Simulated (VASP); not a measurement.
A run of VASP 6.6.1 is set up as follows.

The input INCAR:

```
  PREC = Accurate
  ENCUT = 520
  EDIFF = 1E-8
  ISMEAR = -1
  SIGMA = 0.03
  LREAL = False
  LASPH = True
  NELM = 200
  ALGO = Normal
  ISIF = 2
  LWAVE = False
  LCHARG = False
  ISPIN = 2
  MAGMOM = 3 0
  LORBIT = 11
  LMAXMIX = 4
  GGA = PE
  LEFG = True
  NBANDS = 18
  GGA_COMPAT = False
```

The input KPOINTS:

```
regular mesh
0
Gamma
  15 15 15
```

Contents of POSCAR:

```
FeO
1.0
    0.0000000000      2.1907407075      2.1907407075
    2.1907407075      0.0000000000      2.1907407075
    2.1907407075      2.1907407075      0.0000000000
Fe O
1 1
Direct
    0.0000000000      0.0000000000      0.0000000000
    0.5000000000      0.5000000000      0.5000000000
```

Potentials or basis: VASP PAW PBE potentials, release 64 (Fe, O).

Run with:

```console
$ cat potpaw_PBE.64/Fe/POTCAR potpaw_PBE.64/O/POTCAR > POTCAR
$ mpirun -np 1 vasp_std > vasp.out
```

Q: Estimate the pressure.

A: -8.3 GPa.

Q: Predict the net moment.

A: 4.00 μB per cell.

Q: Predict the site moments.

A: Fe +3.62; O +0.29 μB.

Q: Predict the band gap on the k mesh.

A: Zero (filled and empty bands overlap).

Caveat: the cell stands under tension; a cell with one magnetic atom can't hold antiferromagnetic order, which such compounds often take; semilocal functionals often make such compounds metallic where correlation or magnetic order opens a gap, which also shifts bond lengths. With open d or f shells a metallic result of PBE can be an artefact of self-interaction; +U or a hybrid may open a gap.

Cost: the VASP run behind this (2 atoms in its input) took 78 s (wall time) on one MPI rank of Intel Xeon (Emerald Rapids). The host was shared with other jobs, which can slow a run.
